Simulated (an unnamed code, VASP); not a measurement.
# As: VASP beside the unnamed code

```
As
1.0
     1.89142    1.09201    3.36322
    -1.89142    1.09201    3.36322
     0.00000   -2.18402    3.36322
As
2
Direct
  0.76981 0.76981 0.76981
  0.23019 0.23019 0.23019
```

Alike in both runs: functional PBEsol; k mesh 12 × 12 × 12; occupations gaussian, width 0.1 eV; no spin polarisation.

The unnamed code relaxed the structure, and its values are those at the end. VASP's run is a single point on that final structure, the one shown.

```csv
,VASP,unnamed code
version,VASP 6.6.1,unnamed code
potentials or method,"VASP PAW PBE potentials, release 64 (As)","scalar-relativistic, plane waves, PAW"
plane-wave cutoff (eV),520,420
valence electrons in the cell,10,30
```

The unnamed code gave:

```
gap on the k mesh at the Fermi level (eV) : none
pressure (GPa)                            : 0.0
rms of the force components (eV/Å)        : 0.001
```

Problem. What did VASP give for the same quantities?

Solution. gap on the k mesh at the Fermi level (eV): none; pressure (GPa): 0.4; rms of the force components (eV/Å): 0.034.

VASP's potentials were made for PBE, not for PBEsol. A gap of «none» marks a metal or a gap that the smearing closes. The functional is the same, so the differences come from potentials, cutoffs and numerics. VASP's potentials hold 10 valence electrons a cell and the unnamed code's 30, so a difference there can come from the potentials and not from the codes.

How long it took:

|  | VASP | unnamed code |
| --- | --- | --- |
| wall time | not given | 133 s |
| run on | 1 core | 1 thread |
| processor | AMD EPYC 9R45 (Zen 5) | Intel Xeon at 2.5 GHz (Skylake/Cascade Lake) |
| launch command | `mpirun -np 1 vasp_std > vasp.out` | `dft run input.yaml --threads 1 --pin off --max-ram 2560MiB --backend cpu --events-out ev --progress --plain --runs-dir out` |

Each run was timed once on a shared host, so it is rough. The unnamed code's time covers its whole relaxation, of 6 steps. The unnamed code was a development build.
